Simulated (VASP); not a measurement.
# LiF in VASP: single point with PBE+D3(BJ)

Aim: the single point of LiF with PBE+D3(BJ).

All numbers are computed with VASP 6.6.1; they aren't measurements. Logs are shortened: lines on timing, memory, paths and dates and some standing lists are left out, and cuts for length are marked.

## (1) The cell of the first run

The cell holds layers a few Å apart, 6 atoms: a = 2.848 Å, b = 2.848 Å, c = 10.243 Å, α = 65.35°, β = 65.35°, γ = 60.00°.

## (2) Single point, PBE+D3(BJ)

Input file INCAR:

```
PREC = Accurate
ENCUT = 650
EDIFF = 1E-6
ISMEAR = 1
SIGMA = 0.01
LREAL = F
LASPH = T
NELM = 120
ALGO = Normal
ISIF = 2
LWAVE = F
LCHARG = F
GGA = PE
IVDW = 12
NBANDS = 24
GGA_COMPAT = F
NELMDL = -8
```

Input file KPOINTS:

```
regular mesh
0
Gamma
  6 6 6
```

Input file POSCAR:

```
LiF
1.0
    0.0000000000      2.0140000000      2.0140000000
    2.0140000000      0.0000000000      2.0140000000
    7.1967005384      7.1967005384     -1.1547005384
Li F
3 3
Direct
    0.0000000000      0.0000000000      0.0000000000
    0.0742663360      0.0742663360      0.2590669974
    0.1485326720      0.1485326720      0.5181339947
    0.5371331680      0.5371331680      0.1295334987
    0.6113995040      0.6113995040      0.3886004960
    0.6856658399      0.6856658399      0.6476674934
```

Potentials or basis: VASP PAW PBE potentials, release 64 (Li_sv, F).

The run is started by

```bash
$ cat potpaw_PBE.64/Li_sv/POTCAR potpaw_PBE.64/F/POTCAR > POTCAR
$ mpirun -np 1 vasp_std > vasp.out
```

OUTCAR:

```text
PREC = Accurate
   ENCUT = 650
   EDIFF = 1E-6
   ISMEAR = 1
   LREAL = F
   LASPH = T
   NELM = 120
   ISIF = 2
   GGA = PE
   IVDW = 12
   NELMDL = -8
 IVDW          = 12

 ion  position               nearest neighbor table
   1  0.000  0.000  0.000-   4 2.01   4 2.01   4 2.01
   2  0.074  0.074  0.259-   5 2.01   5 2.01   5 2.01   4 2.01   4 2.01   4 2.01
   3  0.149  0.149  0.518-   5 2.01   6 2.01   6 2.01   5 2.01   5 2.01   6 2.01
   4  0.537  0.537  0.130-   2 2.01   1 2.01   1 2.01   1 2.01   2 2.01   2 2.01
   5  0.611  0.611  0.389-   2 2.01   2 2.01   2 2.01   3 2.01   3 2.01   3 2.01
   6  0.686  0.686  0.648-   3 2.01   3 2.01   3 2.01

  LATTYP: Found a hexagonal cell.
 ALAT       =     2.8482261146
 C/A-ratio  =     3.1516811839

  Lattice vectors:

 A1 = (   0.0000000000,  -2.0140000000,  -2.0140000000)
 A2 = (  -2.0140000000,   2.0140000000,   0.0000000000)
 A3 = (   5.1827005384,   5.1827005384,  -5.1827005384)

Analysis of symmetry for initial positions (statically):
=====================================================================
 Subroutine PRICEL returns:
 Original cell was already a primitive cell.

 Routine SETGRP: Setting up the symmetry group for a
 hexagonal supercell.

 Subroutine GETGRP returns: Found  6 space group operations
 (whereof  6 operations were pure point group operations)
 out of a pool of 24 trial point group operations.

The static configuration has the point symmetry C_3v.

Analysis of symmetry for dynamics (positions and initial velocities):
=====================================================================
 Subroutine PRICEL returns:
 Original cell was already a primitive cell.

 Routine SETGRP: Setting up the symmetry group for a
 hexagonal supercell.

 Subroutine GETGRP returns: Found  6 space group operations
 (whereof  6 operations were pure point group operations)
 out of a pool of 24 trial point group operations.

The dynamic configuration has the point symmetry C_3v.

 Subroutine INISYM returns: Found  6 space group operations
 (whereof  6 operations are pure point group operations),
 and found     1 'primitive' translations

----------------------------------------------------------------------------------------

                                     Primitive cell

  volume of cell :      63.0661

  direct lattice vectors                    reciprocal lattice vectors
     0.000000000  2.014000000  2.014000000    -0.229824644  0.266699686  0.229824644
     2.014000000  0.000000000  2.014000000     0.266699686 -0.229824644  0.229824644
     7.196700538  7.196700538 -1.154700538     0.064316534  0.064316534 -0.064316534

  length of vectors
     2.848226115  2.848226115 10.242964933     0.420437220  0.420437220  0.111399504

  position of ions in fractional coordinates (direct lattice)
     0.000000000  0.000000000  0.000000000
     0.074266336  0.074266336  0.259066997
     0.148532672  0.148532672  0.518133995
     0.537133168  0.537133168  0.129533499
     0.611399504  0.611399504  0.388600496
     0.685665840  0.685665840  0.647667493

  ion indices of the primitive-cell ions
   primitive index   ion index
                 1           1
                 2           2
                 3           3
                 4           4
                 5           5
                 6           6

----------------------------------------------------------------------------------------

 KPOINTS: regular mesh

Automatic generation of k-mesh.
 Grid dimensions read from file:
 generate k-points for:    6    6    6

 Generating k-lattice:

  Cartesian coordinates                     Fractional coordinates (reciprocal lattice)
    -0.038304107  0.044449948  0.038304107     0.166666667  0.000000000  0.000000000
     0.044449948 -0.038304107  0.038304107     0.000000000  0.166666667  0.000000000
     0.010719422  0.010719422 -0.010719422     0.000000000  0.000000000  0.166666667

  Length of vectors
     0.070072870  0.070072870  0.018566584

  Shift w.r.t. Gamma in fractional coordinates (k-lattice)
     0.000000000  0.000000000  0.000000000

 Subroutine IBZKPT returns following result:
 ===========================================

 Found     34 irreducible k-points:

 Following reciprocal coordinates:
            Coordinates               Weight
  0.000000  0.000000  0.000000      1.000000
  0.166667  0.000000  0.000000      6.000000
  0.166667  0.166667  0.166667      6.000000
  0.333333  0.000000  0.000000      6.000000
  0.333333  0.333333  0.333333      6.000000
  0.500000  0.000000  0.000000      3.000000
[... 16 lines left out ...]
  0.333333  0.166667  0.166667     12.000000
  0.500000  0.166667  0.166667     12.000000
 [... further k-points ...]
   k-points           NKPTS =     34   k-points in BZ     NKDIM =     34   number of bands    NBANDS=     24
   number of dos      NEDOS =    301   number of ions     NIONS =      6
   total plane-waves  NPLWV =  51840
   dimension x,y,z NGX =    24 NGY =   24 NGZ =   90
   dimension x,y,z NGXF=    48 NGYF=   48 NGZF=  180
   ions per type =               3   3
   NGX,Y,Z   is equivalent  to a cutoff of  14.01, 14.01, 14.61 a.u.
   NGXF,Y,Z  is equivalent  to a cutoff of  28.02, 28.02, 29.21 a.u.
 SYSTEM =  unknown system
   PREC   = accura    normal or accurate (medium, high low for compatibility)
   ISTART =      0    job   : 0-new  1-cont  2-samecut
   ICHARG =      2    charge: 1-file 2-atom 10-const
   ISPIN  =      1    spin polarized calculation?
   LNONCOLLINEAR =      F non collinear calculations
   LSORBIT =      F    spin-orbit coupling
   LASPH  =      T    aspherical Exc in radial PAW
   ENCUT  =  650.0 eV  47.77 Ry    6.91 a.u.   5.92  5.92 21.29*2*pi/ulx,y,z
   NELM   =    120;   NELMIN=  2; NELMDL= -8     # of ELM steps
   EDIFF  = 0.1E-05   stopping-criterion for ELM
   LREAL  =      F    real-space projection
   EDIFFG = 0.1E-04   stopping-criterion for IOM
   NSW    =      0    number of steps for IOM
   IBRION =     -1    ionic relax: 0-MD 1-quasi-New 2-CG
   NFREE  =      0    steps in history (QN), initial steepest desc. (CG)
   ISIF   =      2    stress and relaxation
   ISYM   =      2    0-nonsym 1-usesym 2-fastsym
   POTIM  = 0.5000    time-step for ionic-motion
   TEBEG  =    0.0;   TEEND  =   0.0 temperature during run
   PSTRESS=    0.0 pullay stress
   NELECT =      30.0000    total number of electrons
   NUPDOWN=      -1.0000    fix difference up-down
   EMIN   =  10.00;   EMAX   =-10.00  energy-range for DOS
   EFERMI =   0.00;   METHOD = LEGACY
   ISMEAR =     1;   SIGMA  =   0.01  broadening in eV -4-tet -1-fermi 0-gaus
   EFERMI_NEDOS =   21; number of points for ismear=-14 and -15
   IALGO  =     38    algorithm
   IMIX   =      4    mixing-type and parameters
     AMIX     =   0.40;   BMIX     =  1.00
     AMIX_MAG =   1.60;   BMIX_MAG =  1.00
  volume/ion in A,a.u.               =      10.51        70.93
  Fermi-wavevector in a.u.,A,eV,Ry     =   1.277958  2.414990 22.220707  1.633176
  Thomas-Fermi vector in A             =   2.410528
   LORBIT       =      0    0 simple, 1 ext, 2 COOP (PROOUT), +10 PAW based schemes
   GGA     = PE    functional components
   LHFCALC =     F    Hartree Fock is set to
   AEXX    =    0.0000 exact exchange contribution
   IVDW    =    12    specifies the selected vdW correction
   LEPSILON=     F    determine dielectric tensor
   LRPA    =     F    only Hartree local field effects (RPA)
 non-spin polarized calculation
 Methfessel and Paxton  Order N= 1 SIGMA  =   0.01
  energy-cutoff  :      650.00
  volume of cell :       63.07
 maximum number of plane-waves:      2388
   NGX = 11   NGY = 11   NGZ = 43

 number of electron      30.0000002 magnetization

 Free energy of the ion-electron system (eV)
  ---------------------------------------------------
  ext. energy  EPLUGINS =         0.00000000
  ---------------------------------------------------
  free energy    TOTEN  =       -26.34796541 eV

  energy without entropy =      -26.34785470  energy(sigma->0) =      -26.34792851

 E-fermi :   1.6480     XC(G=0):  -8.6971

 val. band max:        1.6449544122   @ k =   0.0000   0.0000   0.5000
 cond. band min:       1.6561432186   @ k =   0.0000   0.0000   0.3333
 fundamental gap:      0.0111888064
 Fermi energy:         1.6480233307

 k-point     1 :       0.0000    0.0000    0.0000
  band No.  band energies     occupation
      1     -47.4705      2.00000
      2     -44.5441      2.00000
      3     -40.9902      2.00000
      4     -25.2189      2.00000
      5     -21.7946      2.00000
      6     -18.1449      2.00000
[... 16 lines left out ...]
     23      15.7289      0.00000
     24      17.5661      0.00000

 k-point     2 :       0.1667    0.0000    0.0000
  band No.  band energies     occupation
      1     -47.4630      2.00000
      2     -44.5349      2.00000
      3     -40.9810      2.00000
      4     -25.1348      2.00000
      5     -21.7103      2.00000
      6     -18.0577      2.00000
[... 16 lines left out ...]
     23      15.0839      0.00000
     24      16.1532      0.00000

 k-point     3 :       0.1667    0.1667    0.1667
  band No.  band energies     occupation
      1     -47.4630      2.00000
      2     -44.5349      2.00000
      3     -40.9810      2.00000
      4     -25.1348      2.00000
      5     -21.7103      2.00000
      6     -18.0577      2.00000
[... 16 lines left out ...]
     23      15.3625      0.00000
     24      15.8234      0.00000
[... 514 lines left out ...]
 k-point    23 :       0.3333    0.1667    0.1667
  band No.  band energies     occupation
      1     -47.4519      2.00000
      2     -44.5210      2.00000
      3     -40.9672      2.00000
      4     -25.0040      2.00000
      5     -21.5799      2.00000
      6     -17.9235      2.00000
[... 16 lines left out ...]
     23      14.1510      0.00000
     24      14.9087      0.00000

 k-point    24 :       0.5000    0.1667    0.1667
  band No.  band energies     occupation
      1     -47.4406      2.00000
      2     -44.5072      2.00000
      3     -40.9534      2.00000
      4     -24.8673      2.00000
      5     -21.4443      2.00000
      6     -17.7852      2.00000
[... 16 lines left out ...]
     23      13.6771      0.00000
     24      15.3013      0.00000

 [... further k-points ...]

------------------------ aborting loop because EDIFF is reached ----------------------------------------

 Edisp (eV)   -0.85204

 E8    (eV) :    -0.3140

  FORCE on cell =-STRESS in cart. coord.  units (eV):
  Direction    XX          YY          ZZ          XY          YZ          ZX
  --------------------------------------------------------------------------------------
  -------------------------------------------------------------------------------------
  Total      -1.31184    -1.31184    -1.31184    -2.38838     2.38838     2.38838
  in kB     -33.32683   -33.32683   -33.32683   -60.67619    60.67619    60.67619
  external pressure =      -33.33 kB  Pullay stress =        0.00 kB

 VOLUME and BASIS-vectors are now :
 -----------------------------------------------------------------------------
  energy-cutoff  :      650.00
  volume of cell :       63.07
      direct lattice vectors                 reciprocal lattice vectors
     0.000000000  2.014000000  2.014000000    -0.229824644  0.266699686  0.229824644
     2.014000000  0.000000000  2.014000000     0.266699686 -0.229824644  0.229824644
     7.196700538  7.196700538 -1.154700538     0.064316534  0.064316534 -0.064316534

 POSITION                                       TOTAL-FORCE (eV/Angst)
 -----------------------------------------------------------------------------------
      0.00000      0.00000      0.00000        -0.076281     -0.076281      0.076281
      2.01400      2.01400      0.00000         0.897779      0.897779     -0.897779
      4.02800      4.02800      0.00000         1.058961      1.058961     -1.058961
      2.01400      2.01400      2.01400        -0.989335     -0.989335      0.989335
      4.02800      4.02800      2.01400        -0.892647     -0.892647      0.892647
      6.04200      6.04200      2.01400         0.001523      0.001523     -0.001523
 -----------------------------------------------------------------------------------
    total drift:                                0.000246      0.000246     -0.000246

  FREE ENERGIE OF THE ION-ELECTRON SYSTEM (eV)
  ---------------------------------------------------
  free  energy   TOTEN  =       -27.2000006246 eV

  energy  without entropy=      -27.1998899174  energy(sigma->0) =      -27.19996372
```

Run time: 2 min. Hardware: 1 thread of Intel Xeon (Emerald Rapids), shared host; peak memory 0.24 GiB.

What came out:

```yaml
Free_energy: -27.2000 eV
Largest_force: 1.834 eV/Å
Band_gap_on_the_k_mesh: zero (filled and empty bands touch)
Dispersion_energy_per_atom: -0.142 eV
```

Forces in eV/Å, atoms in the order of the input:
```
Li  -0.076 -0.076  0.076
Li   0.898  0.898 -0.898
Li   1.059  1.059 -1.059
F   -0.989 -0.989  0.989
F   -0.893 -0.893  0.893
F    0.002  0.002 -0.002
```

Caveat: the k points lie up to 0.42 Å⁻¹ apart; three body term missing.
